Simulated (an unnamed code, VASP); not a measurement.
**Two plane-wave programs on CdS**

The input INCAR:

```
SYSTEM = CdS
ALGO = Normal
EDIFF = 1E-6
ENCUT = 630
GGA = PE
GGA_COMPAT = .False.
ISIF = 2
ISMEAR = -1
LASPH = .True.
LCHARG = .False.
LORBIT = 11
LORBMOM = .True.
LREAL = .False.
LSORBIT = .True.
LWAVE = .False.
MAGMOM = 0 0 0 0 0 0
NBANDS = 38
NELM = 200
PREC = Accurate
SIGMA = 0.05
```

KPOINTS

```
k-points
0
Gamma
  8 8 8
  0 0 0
```

The input POSCAR:

```
CdS
1.0
    0.0000000000      2.8969255847      2.8969255847
    2.8969255847      0.0000000000      2.8969255847
    2.8969255847      2.8969255847      0.0000000000
Cd S
1 1
Direct
    0.0000000000      0.0000000000      0.0000000000
    0.7500000000      0.7500000000      0.7500000000
```

File input.yaml:

```yaml
crystal:
  lattice:
    - [0.0, 2.8969255847, 2.8969255847]
    - [2.8969255847, 0.0, 2.8969255847]
    - [2.8969255847, 2.8969255847, 0.0]
  atoms:
    - { symbol: Cd, position: [0.0, 0.0, 0.0] }
    - { symbol: S, position: [0.75, 0.75, 0.75] }
hamiltonian:
  xc: pbe
  pseudopotentials: { kind: paw_fr }
magnetization:
  noncollinear: true
  spin_orbit: true
kpoints:
  mp_grid: { grid: [8, 8, 8] }
scf:
  occupations: { method: fermi_dirac, width: 0.05 }
output:
  forces: true
  stress: true
  eigenvalues: true
  write_density: true
  write_potential: true
  elf: true
  volumetric_format: npy
```

Alike in both runs: task single point; functional PBE; k mesh 8 × 8 × 8; occupations fermi-dirac, width 0.05 eV; non-collinear spin, spin-orbit coupling.

|  | VASP | unnamed code |
| --- | --- | --- |
| version | VASP 6.6.1 | unnamed code |
| potentials or method | VASP PAW PBE potentials, release 64 (Cd_sv_GW, S) | unnamed-code PAW |
| plane-wave cutoff (eV) | 630 | 420 |
| valence electrons in the cell | 26 | 26 |

```csv
,VASP,unnamed code,unnamed code less VASP
pressure (GPa),4.1,4.2,+0.08
```

How long it took:

- unnamed code: 4.7 s of wall time on 2 threads of an AMD EPYC 7B13 (Zen 3), started by `dft run input.yaml --threads 2 --pin off --max-ram 5120MiB --backend cpu --events-out ev --progress --plain --runs-dir out`.

Each time is that of a single run on a shared host, so it is rough. A run may also have computed things that aren't shown. The unnamed code was a development build.
